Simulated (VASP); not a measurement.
# Li2O (I4mm) in VASP: single point with PBE

Aim: the single point of Li2O with PBE.

Program: VASP 6.6.1. These are calculated values, not measurements. Logs are shortened: lines on timing, memory, paths and dates and some standing lists are left out, and cuts for length are marked.

## (1) The cell of the first run

It takes space group I4mm (No. 107, tetragonal). Conventional cell: a = 3.445 Å, b = 3.445 Å, c = 4.802 Å, α = 90.00°, β = 90.00°, γ = 90.00°. Within 2.6 Å of Li (site symmetry 2mm) lie 4 O at 1.98 to 2.23 Å and 6 Li at 2.40 to 2.44 Å. O (site symmetry 4mm) has 8 Li at 1.98 to 2.23 Å within 2.6 Å.

## (2) Single point, PBE (strained and its atoms moved)

The input, INCAR:

```
SYSTEM = Li2O
PREC = Accurate
ENCUT = 520
EDIFF = 1E-6
ISMEAR = 0
SIGMA = 0.02
LREAL = .False.
LASPH = .True.
NELM = 80
ALGO = Normal
ISIF = 2
LWAVE = .False.
LCHARG = .False.
GGA = PE
NBANDS = 13
```

The input, KPOINTS:

```
Automatic mesh
0
Gamma
  8 8 8
  0 0 0
```

The input, POSCAR:

```
Li2O
1.0
    0.0000000000      2.4011178650      2.4357603650
    2.4357603650      0.0000000000      2.4357603650
    2.4357603650      2.4011178650      0.0000000000
Li O
2 1
Direct
    0.2653086551      0.2346913449      0.2653086551
    0.7653086551      0.7346913449      0.7653086551
   -0.0306173103      0.0306173103     -0.0306173103
```

Potentials or basis: VASP PAW PBE potentials, release 64 (Li_sv, O).

On the command line:

```
$ cat potpaw_PBE.64/Li_sv/POTCAR potpaw_PBE.64/O/POTCAR > POTCAR
$ mpirun -np 1 vasp_std > vasp.out
```

OUTCAR:

```text
SYSTEM = Li2O
   PREC = Accurate
   ENCUT = 520
   EDIFF = 1E-6
   ISMEAR = 0
   LREAL = .False.
   LASPH = .True.
   NELM = 80
   ISIF = 2
   GGA = PE

 ion  position               nearest neighbor table
   1  0.265  0.235  0.265-   3 1.98   3 1.98   3 2.23   3 2.23   2 2.40   2 2.40   2 2.44   2 2.44
                             2 2.44   2 2.44
   2  0.765  0.735  0.765-   3 1.98   3 1.98   3 2.23   3 2.23   1 2.40   1 2.40   1 2.44   1 2.44
                             1 2.44   1 2.44
   3  0.969  0.031  0.969-   2 1.98   2 1.98   1 1.98   1 1.98   2 2.23   2 2.23   1 2.23   1 2.23

  LATTYP: Found a body centered tetragonal cell.
 ALAT       =     3.4446853429
 C/A-ratio  =     1.3940999691

  Lattice vectors:

 A1 = (   0.0000000000,  -2.4011178650,   2.4357603650)
 A2 = (   0.0000000000,  -2.4011178650,  -2.4357603650)
 A3 = (   2.4357603650,   2.4011178650,   0.0000000000)

Analysis of symmetry for initial positions (statically):
=====================================================================
 Subroutine PRICEL returns:
 Original cell was already a primitive cell.

 Routine SETGRP: Setting up the symmetry group for a
 body centered tetragonal supercell.

 Subroutine GETGRP returns: Found  8 space group operations
 (whereof  8 operations were pure point group operations)
 out of a pool of 16 trial point group operations.

The static configuration has the point symmetry C_4v.

Analysis of symmetry for dynamics (positions and initial velocities):
=====================================================================
 Subroutine PRICEL returns:
 Original cell was already a primitive cell.

 Routine SETGRP: Setting up the symmetry group for a
 body centered tetragonal supercell.

 Subroutine GETGRP returns: Found  8 space group operations
 (whereof  8 operations were pure point group operations)
 out of a pool of 16 trial point group operations.

The dynamic configuration has the point symmetry C_4v.

 Subroutine INISYM returns: Found  8 space group operations
 (whereof  8 operations are pure point group operations),
 and found     1 'primitive' translations

----------------------------------------------------------------------------------------

                                     Primitive cell

  volume of cell :      28.4913

  direct lattice vectors                    reciprocal lattice vectors
     0.000000000  2.401117865  2.435760365    -0.205274709  0.208236342  0.205274709
     2.435760365  0.000000000  2.435760365     0.205274709 -0.208236342  0.205274709
     2.435760365  2.401117865  0.000000000     0.205274709  0.208236342 -0.205274709

  length of vectors
     3.420277117  3.444685343  3.420277117     0.357264309  0.357264309  0.357264309

  position of ions in fractional coordinates (direct lattice)
     0.265308655  0.234691345  0.265308655
     0.765308655  0.734691345  0.765308655
     0.969382690  0.030617310  0.969382690

  ion indices of the primitive-cell ions
   primitive index   ion index
                 1           1
                 2           2
                 3           3

----------------------------------------------------------------------------------------

 KPOINTS: Automatic mesh

Automatic generation of k-mesh.
 Grid dimensions read from file:
 generate k-points for:    8    8    8

 Generating k-lattice:

  Cartesian coordinates                     Fractional coordinates (reciprocal lattice)
    -0.025659339  0.026029543  0.025659339     0.125000000  0.000000000  0.000000000
     0.025659339 -0.026029543  0.025659339     0.000000000  0.125000000  0.000000000
     0.025659339  0.026029543 -0.025659339     0.000000000  0.000000000  0.125000000

  Length of vectors
     0.044658039  0.044658039  0.044658039

  Shift w.r.t. Gamma in fractional coordinates (k-lattice)
     0.000000000  0.000000000  0.000000000

 Subroutine IBZKPT returns following result:
 ===========================================

 Found     59 irreducible k-points:

 Following reciprocal coordinates:
            Coordinates               Weight
  0.000000  0.000000  0.000000      1.000000
  0.125000  0.000000  0.000000      8.000000
  0.250000  0.000000  0.000000      8.000000
  0.375000  0.000000  0.000000      8.000000
  0.500000  0.000000  0.000000      4.000000
  0.125000  0.125000  0.000000      4.000000
[... 16 lines left out ...]
  0.250000  0.000000  0.125000      8.000000
  0.375000  0.000000  0.125000      8.000000
 [... further k-points ...]
   k-points           NKPTS =     59   k-points in BZ     NKDIM =     59   number of bands    NBANDS=     13
   number of dos      NEDOS =    301   number of ions     NIONS =      3
   total plane-waves  NPLWV =  21952
   dimension x,y,z NGX =    28 NGY =   28 NGZ =   28
   dimension x,y,z NGXF=    56 NGYF=   56 NGZF=   56
   ions per type =               2   1
   NGX,Y,Z   is equivalent  to a cutoff of  13.61, 13.51, 13.61 a.u.
   NGXF,Y,Z  is equivalent  to a cutoff of  27.22, 27.03, 27.22 a.u.
 SYSTEM =  Li2O
   PREC   = accura    normal or accurate (medium, high low for compatibility)
   ISTART =      0    job   : 0-new  1-cont  2-samecut
   ICHARG =      2    charge: 1-file 2-atom 10-const
   ISPIN  =      1    spin polarized calculation?
   LNONCOLLINEAR =      F non collinear calculations
   LSORBIT =      F    spin-orbit coupling
   LASPH  =      T    aspherical Exc in radial PAW
   ENCUT  =  520.0 eV  38.22 Ry    6.18 a.u.   6.36  6.40  6.36*2*pi/ulx,y,z
   NELM   =     80;   NELMIN=  2; NELMDL= -5     # of ELM steps
   EDIFF  = 0.1E-05   stopping-criterion for ELM
   LREAL  =      F    real-space projection
[... 7 lines left out ...]
   TEBEG  =    0.0;   TEEND  =   0.0 temperature during run
   PSTRESS=    0.0 pullay stress
   NELECT =      12.0000    total number of electrons
   NUPDOWN=      -1.0000    fix difference up-down
   EMIN   =  10.00;   EMAX   =-10.00  energy-range for DOS
   EFERMI =   0.00;   METHOD = LEGACY
   ISMEAR =     0;   SIGMA  =   0.02  broadening in eV -4-tet -1-fermi 0-gaus
   EFERMI_NEDOS =   21; number of points for ismear=-14 and -15
   IALGO  =     38    algorithm
   IMIX   =      4    mixing-type and parameters
     AMIX     =   0.40;   BMIX     =  1.00
     AMIX_MAG =   1.60;   BMIX_MAG =  1.00
  volume/ion in A,a.u.               =       9.50        64.09
  Fermi-wavevector in a.u.,A,eV,Ry     =   1.227150  2.318978 20.488980  1.505898
  Thomas-Fermi vector in A             =   2.362124
   LORBIT       =      0    0 simple, 1 ext, 2 COOP (PROOUT), +10 PAW based schemes
   GGA     = PE    functional components
   LHFCALC =     F    Hartree Fock is set to
   AEXX    =    0.0000 exact exchange contribution
   IVDW    =     0    specifies the selected vdW correction
   LEPSILON=     F    determine dielectric tensor
   LRPA    =     F    only Hartree local field effects (RPA)
 non-spin polarized calculation
 Gauss-broadening in eV      SIGMA  =   0.02
  energy-cutoff  :      520.00
  volume of cell :       28.49
 maximum number of plane-waves:       780
 NGX is ok and might be reduce to    28
   NGX = 13   NGY = 13   NGZ = 13

 number of electron      12.0000008 magnetization

 Free energy of the ion-electron system (eV)
  ---------------------------------------------------
  ext. energy  EPLUGINS =         0.00000000
  ---------------------------------------------------
  free energy    TOTEN  =       -14.17149933 eV

  energy without entropy =      -14.17149933  energy(sigma->0) =      -14.17149933

 E-fermi :   0.8603     XC(G=0):  -9.1465

 val. band max:        0.7077459521   @ k =   0.0000   0.0000   0.0000
 cond. band min:       4.8838418675   @ k =   0.0000   0.0000   0.0000
 fundamental gap:      4.1760959155
 Fermi energy:         0.8603053732

 k-point     1 :       0.0000    0.0000    0.0000
  band No.  band energies     occupation
      1     -42.6600      2.00000
      2     -42.4514      2.00000
      3     -14.5807      2.00000
      4       0.5365      2.00000
      5       0.5365      2.00000
      6       0.7077      2.00000
      7       4.8838      0.00000
      8      11.7101      0.00000
      9      11.9866      0.00000
     10      11.9866      0.00000
     11      17.9210      0.00000
     12      17.9210      0.00000
     13      18.4839      0.00000

 k-point     2 :       0.1250    0.0000    0.0000
  band No.  band energies     occupation
      1     -42.6511      2.00000
      2     -42.4585      2.00000
      3     -14.5557      2.00000
      4       0.1197      2.00000
      5       0.4772      2.00000
      6       0.6269      2.00000
      7       5.3106      0.00000
      8      11.4625      0.00000
      9      12.1342      0.00000
     10      12.3055      0.00000
     11      16.8290      0.00000
     12      17.0950      0.00000
     13      18.4654      0.00000

 k-point     3 :       0.2500    0.0000    0.0000
  band No.  band energies     occupation
      1     -42.6260      2.00000
      2     -42.4788      2.00000
      3     -14.4924      2.00000
      4      -0.7597      2.00000
      5       0.3413      2.00000
      6       0.4964      2.00000
      7       6.2979      0.00000
      8      11.0837      0.00000
      9      12.2366      0.00000
     10      12.3896      0.00000
     11      16.1679      0.00000
     12      16.3718      0.00000
     13      19.3729      0.00000
[... 305 lines left out ...]
 k-point    23 :       0.2500    0.0000    0.1250
  band No.  band energies     occupation
      1     -42.6285      2.00000
      2     -42.4766      2.00000
      3     -14.4877      2.00000
      4      -0.4845      2.00000
      5       0.1670      2.00000
      6       0.3693      2.00000
      7       6.1083      0.00000
      8      11.5835      0.00000
      9      12.0907      0.00000
     10      12.6848      0.00000
     11      14.4688      0.00000
     12      18.4635      0.00000
     13      19.8030      0.00000

 k-point    24 :       0.3750    0.0000    0.1250
  band No.  band energies     occupation
      1     -42.5973      2.00000
      2     -42.5029      2.00000
      3     -14.4219      2.00000
      4      -1.2594      2.00000
      5       0.0412      2.00000
      6       0.2816      2.00000
      7       7.0790      0.00000
      8      10.6682      0.00000
      9      12.0606      0.00000
     10      12.6859      0.00000
     11      15.1316      0.00000
     12      18.0420      0.00000
     13      20.3942      0.00000

 [... further k-points ...]
[... 5 lines left out ...]
  --------------------------------------------------------------------------------------
  -------------------------------------------------------------------------------------
  Total       -1.3663365     -1.0668901     -1.3663365      0.0000000      0.0000000      0.0000000
  in kB      -76.8343928    -59.9953635    -76.8343928      0.0000000      0.0000000      0.0000000
  external PRESSURE =     -71.2213830 kB  Pullay stress =       0.0000000 kB

 VOLUME and BASIS-vectors are now :
 -----------------------------------------------------------------------------
  energy-cutoff  :      520.00
  volume of cell :       28.49
      direct lattice vectors                 reciprocal lattice vectors
     0.000000000  2.401117865  2.435760365    -0.205274709  0.208236342  0.205274709
     2.435760365  0.000000000  2.435760365     0.205274709 -0.208236342  0.205274709
     2.435760365  2.401117865  0.000000000     0.205274709  0.208236342 -0.205274709

 POSITION                                       TOTAL-FORCE (eV/Angst)
 -----------------------------------------------------------------------------------
      1.21788      1.27407      1.21788        -0.000000     -0.300497     -0.000000
      3.65364      3.67519      3.65364         0.000000     -0.300497      0.000000
      2.43576      4.65520      2.43576         0.000000      0.600993      0.000000
 -----------------------------------------------------------------------------------
    total drift:                                0.000001      0.000281      0.000002

  FREE ENERGIE OF THE ION-ELECTRON SYSTEM (eV)
  ---------------------------------------------------
  free  energy   TOTEN  =       -14.1714993329 eV

  energy  without entropy=      -14.1714993329  energy(sigma->0) =      -14.17149933
```

Run time: 20 s. Hardware: 1 thread of Intel Xeon Platinum 8559C (Emerald Rapids), shared host; peak memory 0.16 GiB.

Results:

```yaml
Free_energy: -14.1715 eV
Largest_force: 0.601 eV/Å
Band_gap_on_the_k_mesh: 4.18 eV, direct
```

Forces on the atoms (eV/Å):
```
Li   0.000 -0.300  0.000
Li   0.000 -0.300  0.000
O    0.000  0.601  0.000
```

Caveat: the cell differs from its parent crystal (strained and its atoms moved); the cutoff is under 1.25 times the usual one of these potentials, so pressure, stress and relaxed cells hold a basis-set (Pulay) error.
